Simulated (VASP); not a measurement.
SiS2, 12 atoms in the cell. The cell holds a slab with vacuum, 12 atoms: a = 5.873 Å, b = 7.617 Å, c = 32.145 Å, α = 90.00°, β = 90.00°, γ = 90.00°. 

```yaml
Program: VASP 6.6.1
Task: single point
Functional: PBE
Dispersion: D3(BJ)
Potentials_or_basis: VASP PAW PBE potentials, release 64 (S, Si)
Cutoff: 520 eV
k_mesh: 4 × 4 × 1
Occupations: gaussian, width 0.02 eV
Spin: no spin polarisation
Dipole_correction: yes
Further_INCAR_settings: ALGO = Normal; EDIFF = 1e-06; NBANDS = 44
```

Potentials or basis: VASP PAW PBE potentials, release 64 (S, Si).

Command:

```console
$ cat potpaw_PBE.64/S/POTCAR potpaw_PBE.64/Si/POTCAR > POTCAR
$ mpirun -np 1 vasp_std > vasp.out
```

Hardware: 1 thread of AMD EPYC 7R43 64-Core Processor (Zen 3), on a shared host.

Task: Estimate the wall time of this run.

Result: Run time: 21 min on 1 thread of AMD EPYC 7R43 64-Core Processor (Zen 3), on a shared host, peak memory 1.3 GiB. Counts: scf iterations 24, k points 9.
